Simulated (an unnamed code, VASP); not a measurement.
**Two plane-wave programs on Ta2C**

The input INCAR:

```
SYSTEM = Ta2C
ALGO     = Normal         ! electronic algorithm
EDIFF    = 1E-6           ! SCF threshold, eV
ENCUT    = 520            ! plane-wave cutoff, eV
GGA      = PS             ! functional
ISIF     = 2              ! what is computed and relaxed
ISMEAR   = 0              ! smearing method
LASPH    = .True.         ! aspherical terms in the spheres
LCHARG   = .True.         ! write CHGCAR
LELF     = .True.         ! ELF
LREAL    = .False.        ! projectors in reciprocal space
LVHAR    = .True.       
LWAVE    = .False.        ! write WAVECAR
NBANDS   = 20             ! bands
NELM     = 100            ! most SCF steps
PREC     = Accurate       ! precision mode
SIGMA    = 0.15           ! smearing width, eV
```

The input KPOINTS:

```
k-points
0
Gamma
  18 18 10
  0 0 0
```

File POSCAR:

```
Ta2C
1.0
    3.1726832220      0.0000000000      0.0000000000
   -1.5863416110      2.7476242684      0.0000000000
    0.0000000000      0.0000000000      4.9210802796
Ta C
2 1
Direct
    0.3333333333      0.6666666667      0.2528761934
    0.6666666667      0.3333333333      0.7471238066
    0.0000000000      0.0000000000      0.0000000000
```

Input for the unnamed code:

```yaml
crystal:
  lattice:
    - [3.172683222, 0.0, 0.0]
    - [-1.586341611, 2.7476242684, 0.0]
    - [0.0, 0.0, 4.9210802796]
  atoms:
    - { symbol: Ta, position: [0.3333333333, 0.6666666667, 0.2528761934] }
    - { symbol: Ta, position: [0.6666666667, 0.3333333333, 0.7471238066] }
    - { symbol: C, position: [0.0, 0.0, 0.0] }
basis:
  ecutwfc: 420
kpoints:
  mp_grid: { grid: [18, 18, 10] }
hamiltonian:
  xc: pbesol
scf:
  occupations: { method: gaussian, width: 0.15 }
output:
  forces: true
  stress: true
  eigenvalues: true
```

Change from the starting cell: strain +0.025 along x and y, +0.000 along z, atoms carried along.

Alike in both runs: task single point; functional PBEsol; k mesh 18 × 18 × 10; occupations gaussian, width 0.15 eV; no spin polarisation.

|  | VASP | unnamed code |
| --- | --- | --- |
| version | VASP 6.6.1 | unnamed code |
| potentials or method | VASP PAW PBE potentials, release 64 (Ta_pv, C) | scalar-relativistic, plane waves, PAW |
| plane-wave cutoff (eV) | 520 | 420 |
| valence electrons in the cell | 26 | 30 |

The unnamed code gave:

| Item | Value |
| --- | --- |
| gap on the k mesh at the Fermi level (eV) | none |
| pressure (GPa) | -12.7 |
| traceless stress, the component that is largest in VASP (GPa) | 5.21 |
| rms of the force components (eV/Å) | 0.163 |

Q: Estimate VASP's values.

A: gap on the k mesh at the Fermi level (eV): none; pressure (GPa): -12.4; traceless stress, the component that is largest in VASP (GPa): 5.17; rms of the force components (eV/Å): 0.144.

VASP's potentials were made for PBE, not for PBEsol. Atom by atom the forces differ by 0.018 eV/Å (rms over components). A gap of «none» marks a metal or a gap that the smearing closes. VASP's potentials hold 26 valence electrons a cell and the unnamed code's 30, so a difference there can come from the potentials and not from the codes.

Spin-orbit coupling is off throughout.

How long it took:

|  | unnamed code | VASP |
| --- | --- | --- |
| wall time | 1.8 s | not given |
| run on | 2 threads | 1 core |
| processor | AMD EPYC 9R45 (Zen 5) | Intel Xeon 8259CL |
| launch command | `dft run input.yaml --threads 2 --pin off --max-ram 5120MiB --backend cpu --events-out ev --progress --plain --runs-dir out` | `mpirun -np 1 vasp_std > vasp.out` |

Each time is that of a single run on a host shared with other jobs, which can slow it. A run may also have computed things that aren't shown. The unnamed code was a development build.
